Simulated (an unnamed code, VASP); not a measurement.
## Two plane-wave programs on CoBr4

```
CELL_PARAMETERS angstrom
5.65913 0.00000 0.00000
0.00000 5.65913 0.00000
0.00000 0.00000 5.65913
ATOMIC_POSITIONS crystal
Co 0.00000 0.00000 0.00000
Br 0.24378 0.75622 0.75622
Br 0.75622 0.24378 0.75622
Br 0.75622 0.75622 0.24378
Br 0.24378 0.24378 0.24378
```

Change from the starting cell: species swapped into the SnI4 type (P-43m, No. 215).

Alike in both runs: task single point; functional PBE; k mesh 4 × 4 × 4; occupations gaussian, width 0.1 eV; collinear spin.

|  | VASP | unnamed code |
| --- | --- | --- |
| version | VASP 6.6.1 | unnamed code |
| potentials or method | VASP PAW PBE potentials, release 64 (Co, Br) | scalar-relativistic, plane waves, PAW |
| plane-wave cutoff (eV) | 520 | 420 |
| valence electrons in the cell | 37 | 45 |

```csv
,VASP,unnamed code,unnamed code less VASP
gap on the k mesh at the Fermi level (eV),none,none,-
pressure (GPa),-2.4,-2.4,-0.02
rms of the force components (eV/Å),0.512,0.522,+0.0095
net moment per atom (μB),0.99,0.99,0.000
size of the moment on the site where the two differ most (μB),0.41,0.34,-0.066
```

Site moments also hang on the region over which each program counts them. Atom by atom the forces differ by 0.009 eV/Å (rms over components). A gap of «none» marks a metal or a gap that the smearing closes. VASP's potentials hold 37 valence electrons a cell and the unnamed code's 45, so a difference there can come from the potentials and not from the codes.

Time and hardware:

|  | VASP | unnamed code |
| --- | --- | --- |
| wall time | not given | 9.1 s |
| run on | 1 core | 1 thread |
| processor | AMD EPYC 7R13 (Zen 3) | AMD EPYC 9R45 (Zen 5) |
| launch command | `mpirun -np 1 vasp_std > vasp.out` | `dft run input.yaml --threads 1 --pin off --max-ram 2560MiB --backend cpu --events-out ev --progress --plain --runs-dir out` |

Each time is that of a single run on a shared host, so it is rough. A time includes anything else that the run computed. The unnamed code was a development build.
